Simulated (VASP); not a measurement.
A run of VASP 6.6.1 is set up as follows.

Contents of INCAR:

```
SYSTEM = Ca
  PREC = Accurate
  ENCUT = 600
  EDIFF = 1E-7
  ISMEAR = -1
  SIGMA = 0.05
  LREAL = .False.
  LASPH = .True.
  NELM = 60
  ALGO = Normal
  ISIF = 3
  LWAVE = .False.
  LCHARG = .False.
  IBRION = 2
  NSW = 80
  EDIFFG = -0.02
```

KPOINTS

```
Automatic mesh
0
Gamma
  7 7 7
  0 0 0
```

The input POSCAR:

```
Ca
1.0
    0.0000000000      2.7942000000      2.7942000000
    2.7942000000      0.0000000000      2.7942000000
    2.7942000000      2.7942000000      0.0000000000
Ca
1
Direct
    0.0000000000      0.0000000000      0.0000000000
```

Potentials or basis: VASP PAW LDA potentials, release 64 (Ca_sv).

Run with:

```sh
$ cat potpaw_LDA.64/Ca_sv/POTCAR > POTCAR
$ mpirun -np 1 vasp_std > vasp.out
```

Task: What does it give for the band gap on the k mesh?

Result: Zero (bands 5 and 6 overlap by 0.02 eV).

Task: Estimate the relaxed volume.

Result: 38.18 Å³/atom.

The path:
| step | energy change (eV) | largest force (eV/Å) | pressure (GPa) | volume (Å³) |
| --- | --- | --- | --- | --- |
| 1 | 0.0000 | 0.0000 | -2.07 | 43.63 |
| 2 | -0.0327 | 0.0000 | -0.89 | 40.17 |
| 3 | -0.0383 | 0.0000 | -0.10 | 38.39 |
| 4 | -0.0383 | 0.0000 | 0.00 | 38.18 |

LDA usually gives volumes a few per cent too small. Zero-point motion and thermal expansion aren't in these numbers.

Time and hardware: a run of the LDA cell relaxation behind this took 12 s of wall time on one MPI rank of Intel Xeon 6975P-C (Granite Rapids). The host was shared with other jobs, which can slow a run.
